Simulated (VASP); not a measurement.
Set up this calculation in VASP 6.6.1, as the native input.

```yaml
Task: single point
Functional: PBE
Potentials_or_basis: VASP PAW PBE potentials, release 64 (Ce, O)
Cutoff: 520 eV
k_mesh: 16 × 16 × 16
Occupations: fermi-dirac, width 0.0612256 eV
Spin: no spin polarisation
Dipole_correction: no
Further_INCAR_settings: ALGO = Normal; EDIFF = 1e-06; NBANDS = 22
```

The structure of Ce2O (antifluorite type) lies in POSCAR:

```
Ce2O
1.0
    0.0000000000      3.0979401439      3.0979401439
    3.0979401439      0.0000000000      3.0979401439
    3.0979401439      3.0979401439      0.0000000000
Ce O
2 1
Direct
    0.2500000000      0.2500000000      0.2500000000
    0.7500000000      0.7500000000      0.7500000000
    0.0000000000      0.0000000000      0.0000000000
```

These files were run (other wordings do the same):

INCAR

```
PREC     = Accurate       # precision mode
ENCUT    = 520            # plane-wave cutoff, eV
EDIFF    = 1E-6           # SCF threshold, eV
ISMEAR   = -1             # smearing method
SIGMA    = 0.06122561905347299 # smearing width, eV
LREAL    = F              # projectors in reciprocal space
LASPH    = T              # aspherical terms in the spheres
NELM     = 100            # most SCF steps
ALGO     = Normal         # electronic algorithm
ISIF     = 2              # what is computed and relaxed
LWAVE    = F              # write WAVECAR
LCHARG   = T              # write CHGCAR
GGA      = PE             # functional
LELF     = T              # ELF
LVHAR    = T            
NBANDS   = 22             # bands
```

KPOINTS

```
regular mesh
0
Gamma
  16 16 16
```

Potentials or basis: VASP PAW PBE potentials, release 64 (Ce, O).

Run with:

```bash
$ cat potpaw_PBE.64/Ce/POTCAR potpaw_PBE.64/O/POTCAR > POTCAR
$ mpirun -np 1 vasp_std > vasp.out
```

It gave:

```yaml
Pressure: -4.9 GPa
Band_gap_on_the_k_mesh: zero (band 15 reaches 9.50 eV, above the bottom of band 16 at 9.40 eV)
```

Caveat: spin-orbit coupling is left out, which moves the levels of the heavy elements; the run has no spin polarisation; without U or exact exchange the f levels are misplaced, which can close gaps and shift moments and volumes.

Wall time 9.1 min on 1 thread of Oxide Virtual Turin-like Processor (shared host), peak memory 0.32 GiB.
